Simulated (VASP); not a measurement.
PaSi2: single point with PBEsol

The system is PaSi2.

```
Pa Si
1.0
     0.00000    3.23062    3.23062
     3.23062    0.00000    3.23062
     3.23062    3.23062    0.00000
Pa Si
1 2
Cartesian
  0.0000 0.0000 0.0000
  1.6153 1.6153 1.6153
  4.8459 4.8459 4.8459
```

| Property | Result |
| --- | --- |
| Program | VASP 6.6.1 |
| Task | single point |
| Functional | PBEsol |
| Potentials or basis | VASP PAW PBE potentials, release 64 (Pa, Si) |
| Cutoff | 520 eV |
| k mesh | 8 × 8 × 8 |
| Occupations | gaussian, width 0.05 eV |
| Spin | collinear spin |
| Starting moments | [0.05, 0.0, 0.0] μB |

* Pressure: 0.0 GPa
* Net moment: 0.00 μB per cell
* Valence electrons inside the program's atomic spheres: Pa 10.92; Si 1.67

Levels at points of the mesh, in eV from the Fermi level:
Spin up:
```
           k point  band 7  band 8  band 9  band 10  band 11  band 12  band 13  band 14  band 15  band 16
(0.00, 0.00, 0.00)   -3.52   -3.52   -3.52     0.14     0.14     0.14     0.80     0.80     1.45     1.45
(0.50, 0.00, 0.00)   -2.78   -2.78   -0.96    -0.49    -0.49    -0.36     0.78     1.22     1.22     1.46
(0.50, 0.50, 0.00)   -4.72   -1.41   -1.41     0.35     0.44     0.44     0.63     1.13     1.13     1.16
```
Spin down:
| k point | band 8 | band 9 | band 10 | band 11 | band 12 | band 13 | band 14 | band 15 |
| --- | --- | --- | --- | --- | --- | --- | --- | --- |
| (0.00, 0.00, 0.00) | -3.52 | -3.52 | 0.14 | 0.14 | 0.14 | 0.80 | 0.80 | 1.45 |
| (0.50, 0.00, 0.00) | -2.78 | -0.96 | -0.49 | -0.49 | -0.36 | 0.78 | 1.22 | 1.22 |
| (0.50, 0.50, 0.00) | -1.41 | -1.41 | 0.35 | 0.44 | 0.44 | 0.63 | 1.13 | 1.13 |

Run time: 76 s on 1 thread of Intel(R) Xeon(R) Platinum 8488C (Sapphire Rapids) (shared host), peak memory 0.29 GiB.

Caveat: the PAW data sets were made with another functional, which shifts forces and pressure a little; spin-orbit coupling is left out, which moves the levels of the heavy elements.
